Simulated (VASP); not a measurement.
Set up this calculation in VASP 6.6.1, as the native input.

- Task: single point
- Functional: PBE
- Potentials or basis: VASP PAW PBE potentials, release 64 (Si)
- Cutoff: 500 eV
- k mesh: 1 × 1 × 1
- Occupations: gaussian, width 0.01 eV
- Spin: no spin polarisation
- Dipole correction: no
- Further INCAR settings: LREAL = Auto; ALGO = Normal; EDIFF = 1e-06; NBANDS = 506

The structure of Si lies in POSCAR:

```
Si
1.0
    0.0000000000     13.6092550000     13.6092550000
   13.6092550000      0.0000000000     13.6092550000
   10.8874040000     10.8874040000      0.0000000000
Si
200
Direct
    0.0548590000      0.0486220000      0.0635260000
    0.0003050000      0.0017360000     -0.0036430000
    0.0491380000      0.0484380000      0.3097080000
   -0.0017540000     -0.0010650000      0.2492550000
    0.0481160000      0.0508770000      0.5610780000
   -0.0066460000      0.0024750000      0.4989820000
    0.0484550000      0.0505580000      0.8130970000
    0.0001100000     -0.0017760000      0.7504980000
    0.0468050000      0.2530000000      0.0592120000
   -0.0004290000      0.2000400000      0.0005690000
    0.0494880000      0.2510040000      0.3030570000
   -0.0004860000      0.1993980000      0.2485360000
    0.0529110000      0.2477000000      0.5619460000
   -0.0045040000      0.2002970000      0.4954270000
    0.0464500000      0.2546500000      0.8139960000
   -0.0002920000      0.2000830000      0.7458840000
    0.0475200000      0.4506140000      0.0566010000
    0.0002960000      0.3960780000     -0.0000260000
    0.0473850000      0.4534190000      0.3148340000
   -0.0013620000      0.3957420000      0.2475880000
    0.0496060000      0.4476330000      0.5629060000
    0.0018130000      0.3996100000      0.4985120000
    0.0513750000      0.4491020000      0.8143980000
   -0.0009450000      0.4031370000      0.7489240000
    0.0474910000      0.6499330000      0.0604920000
   -0.0022530000      0.5994630000      0.0016410000
    0.0451660000      0.6496380000      0.3117650000
   -0.0005750000      0.6014310000      0.2462220000
    0.0511330000      0.6492570000      0.5624700000
   -0.0007230000      0.5990490000      0.4982990000
    0.0506210000      0.6541970000      0.8149800000
    0.0015640000      0.6009460000      0.7484540000
    0.0510530000      0.8541530000      0.0588470000
    0.0015370000      0.8019320000      0.0004900000
    0.0514640000      0.8527400000      0.3181030000
    0.0025720000      0.8033180000      0.2506660000
    0.0515830000      0.8502120000      0.5630890000
   -0.0011200000      0.8012890000      0.5036440000
    0.0495350000      0.8504070000      0.8139860000
   -0.0000750000      0.8018600000      0.7505390000
    0.2474360000      0.0477320000      0.0642860000
    0.2012300000      0.0022260000      0.0005450000
    0.2503420000      0.0466060000      0.3160610000
    0.1979850000      0.0021090000      0.2469110000
    0.2485360000      0.0502530000      0.5612960000
    0.1984650000      0.0018150000      0.5016940000
    0.2507670000      0.0492310000      0.8102650000
    0.1989430000     -0.0011530000      0.7498660000
    0.2515580000      0.2495970000      0.0603700000
    0.1986590000      0.2026390000      0.0003750000
    0.2504510000      0.2505490000      0.3140060000
    0.2002580000      0.2024320000      0.2520900000
    0.2440550000      0.2496910000      0.5701760000
    0.1973030000      0.2002480000      0.5028010000
    0.2499860000      0.2527800000      0.8091860000
    0.1973760000      0.1995970000      0.7480640000
    0.2477510000      0.4511810000      0.0631980000
    0.2000170000      0.3991520000      0.0006840000
    0.2497470000      0.4484780000      0.3138330000
    0.2007720000      0.4001690000      0.2518070000
    0.2476970000      0.4496980000      0.5611360000
    0.2027710000      0.4010580000      0.5055000000
    0.2532680000      0.4492290000      0.8096560000
    0.2010060000      0.3994120000      0.7495890000
    0.2477930000      0.6512490000      0.0629830000
    0.2008380000      0.6006450000     -0.0023460000
    0.2453460000      0.6494360000      0.3108490000
    0.1989000000      0.6019950000      0.2497410000
    0.2531380000      0.6503770000      0.5642870000
    0.2010540000      0.6016740000      0.4967300000
    0.2522660000      0.6502250000      0.8099630000
    0.2012760000      0.6007190000      0.7533450000
    0.2515210000      0.8507600000      0.0582590000
    0.2034840000      0.8030900000      0.0020160000
    0.2509590000      0.8525300000      0.3102470000
    0.2014580000      0.8000470000      0.2473960000
    0.2507640000      0.8507330000      0.5669270000
    0.2019620000      0.7966680000      0.4949020000
    0.2498360000      0.8495650000      0.8100680000
    0.1969690000      0.7995960000      0.7469920000
    0.4485630000      0.0517920000      0.0631200000
    0.3984310000     -0.0023360000     -0.0004870000
    0.4536030000      0.0489460000      0.3169970000
    0.3983640000     -0.0004370000      0.2518050000
    0.4483930000      0.0501130000      0.5589810000
    0.4013760000      0.0024060000      0.4983110000
    0.4503860000      0.0491500000      0.8068930000
    0.4057040000      0.0013070000      0.7521470000
    0.4508060000      0.2503600000      0.0686580000
    0.3962040000      0.1993490000     -0.0010930000
    0.4495660000      0.2514450000      0.3106240000
    0.3972400000      0.1976520000      0.2511870000
    0.4519760000      0.2516790000      0.5666480000
    0.3989200000      0.2020620000      0.5017790000
    0.4496540000      0.2484350000      0.8147810000
    0.3985830000      0.1993870000      0.7474700000
    0.4536300000      0.4498890000      0.0611990000
    0.3994830000      0.3995270000      0.0002290000
    0.4464500000      0.4475820000      0.3138140000
    0.4022500000      0.3978950000      0.2502910000
    0.4487990000      0.4452680000      0.5616870000
    0.3977410000      0.4018100000      0.4994490000
    0.4499160000      0.4469550000      0.8128700000
    0.3959480000      0.4004530000      0.7535760000
    0.4474760000      0.6517690000      0.0661500000
    0.3995790000      0.6023170000      0.0002120000
    0.4489700000      0.6458180000      0.3096920000
    0.3969050000      0.6049490000      0.2506690000
    0.4496350000      0.6471850000      0.5669720000
    0.3975790000      0.6030850000      0.5028190000
    0.4501480000      0.6486210000      0.8123750000
    0.3972410000      0.6013490000      0.7543780000
    0.4518530000      0.8521800000      0.0606790000
    0.4006370000      0.7978660000     -0.0011760000
    0.4515130000      0.8552080000      0.3126820000
    0.4000720000      0.7960570000      0.2504530000
    0.4481040000      0.8470770000      0.5586230000
    0.4002930000      0.7991670000      0.5017630000
    0.4495090000      0.8499910000      0.8163150000
    0.4016730000      0.8015970000      0.7538400000
    0.6504540000      0.0479330000      0.0604240000
    0.5967410000      0.0007350000     -0.0010550000
    0.6510640000      0.0517380000      0.3103820000
    0.6003830000      0.0026480000      0.2502170000
    0.6519430000      0.0495900000      0.5600220000
    0.5995180000     -0.0039340000      0.5018470000
    0.6489200000      0.0528070000      0.8092860000
    0.6002630000      0.0007140000      0.7494700000
    0.6507970000      0.2484200000      0.0596920000
    0.5970540000      0.1988160000     -0.0021320000
    0.6504950000      0.2492270000      0.3107680000
    0.5984620000      0.1960190000      0.2490360000
    0.6508670000      0.2472050000      0.5618250000
    0.6014140000      0.1985430000      0.5004980000
    0.6491020000      0.2551510000      0.8161610000
    0.6024840000      0.1985640000      0.7517030000
    0.6496520000      0.4507580000      0.0609880000
    0.6003320000      0.3983860000      0.0007690000
    0.6536990000      0.4471150000      0.3090320000
    0.6010580000      0.4016690000      0.2490120000
    0.6512420000      0.4508970000      0.5639510000
    0.6029080000      0.3986320000      0.5017370000
    0.6504230000      0.4485460000      0.8138220000
    0.5972540000      0.3968650000      0.7528380000
    0.6476620000      0.6535710000      0.0652440000
    0.5988980000      0.5981340000     -0.0058880000
    0.6498380000      0.6465380000      0.3166450000
    0.5964380000      0.6001280000      0.2427770000
    0.6492500000      0.6528020000      0.5613110000
    0.5982530000      0.5989810000      0.5009860000
    0.6518750000      0.6494900000      0.8070600000
    0.6006440000      0.6020550000      0.7560890000
    0.6503460000      0.8503550000      0.0610500000
    0.6015810000      0.8037430000     -0.0026630000
    0.6501620000      0.8477800000      0.3106590000
    0.5995950000      0.8010350000      0.2477650000
    0.6493600000      0.8528920000      0.5638250000
    0.6014700000      0.8008310000      0.4994810000
    0.6508810000      0.8510950000      0.8124830000
    0.6021710000      0.7999980000      0.7523800000
    0.8500340000      0.0515400000      0.0606930000
    0.7987950000     -0.0024760000      0.0031830000
    0.8510730000      0.0504380000      0.3141300000
    0.7982250000      0.0002000000      0.2486360000
    0.8460260000      0.0494220000      0.5601660000
    0.8030240000     -0.0016010000      0.4983360000
    0.8520740000      0.0499650000      0.8089370000
    0.8004740000     -0.0016160000      0.7545230000
    0.8477360000      0.2484080000      0.0551950000
    0.7985550000      0.2039750000     -0.0003460000
    0.8479460000      0.2506030000      0.3117110000
    0.7999010000      0.2052860000      0.2553450000
    0.8533890000      0.2535290000      0.5600350000
    0.7958270000      0.2015700000      0.5010370000
    0.8500820000      0.2497350000      0.8143990000
    0.8011930000      0.2005440000      0.7512970000
    0.8495590000      0.4492010000      0.0662010000
    0.7994640000      0.4042320000      0.0017100000
    0.8501270000      0.4523790000      0.3111760000
    0.7995900000      0.3992670000      0.2499880000
    0.8514490000      0.4544230000      0.5638820000
    0.7977260000      0.3982380000      0.4951760000
    0.8515420000      0.4518640000      0.8133750000
    0.8007620000      0.4011150000      0.7511270000
    0.8513670000      0.6504740000      0.0598690000
    0.8019980000      0.6028390000     -0.0043670000
    0.8495000000      0.6475790000      0.3138440000
    0.7993820000      0.6030240000      0.2529490000
    0.8490040000      0.6489770000      0.5609340000
    0.8012170000      0.5980080000      0.5011550000
    0.8470190000      0.6522190000      0.8137590000
    0.7975250000      0.5983240000      0.7503620000
    0.8505890000      0.8439100000      0.0630300000
    0.8032110000      0.7990420000     -0.0036130000
    0.8525840000      0.8505030000      0.3130070000
    0.8013050000      0.7973770000      0.2482030000
    0.8475870000      0.8475740000      0.5616350000
    0.7977440000      0.8034150000      0.5013220000
    0.8517500000      0.8464610000      0.8119090000
    0.7996650000      0.8003320000      0.7511730000
```

The input as run:

INCAR

```
PREC = Accurate
ENCUT = 500
EDIFF = 1E-6
ISMEAR = 0
SIGMA = 0.01
LREAL = Auto
LASPH = True
NELM = 120
ALGO = Normal
ISIF = 2
LWAVE = False
LCHARG = True
GGA = PE
LELF = True
LVHAR = True
NBANDS = 506
GGA_COMPAT = False
NCORE = 4
```

KPOINTS

```
regular mesh
0
Gamma
  1 1 1
```

Potentials or basis: VASP PAW PBE potentials, release 64 (Si).

Command:

```bash
$ cat potpaw_PBE.64/Si/POTCAR > POTCAR
$ mpirun -np 4 vasp_gam > vasp.out
```

It gave:

The pressure is 1.8 GPa and the largest force is 3.611 eV/Å.

Caveat: the k points lie up to 0.50 Å⁻¹ apart; forces of over 1 eV/Å act on the atoms, so gaps and moduli don't describe the material at rest.

It took 22 min on 4 MPI ranks on Intel(R) Xeon(R) Platinum 8259CL CPU @ 2.50GHz (Skylake/Cascade Lake), on a shared host, peak memory 1.1 GiB a rank.
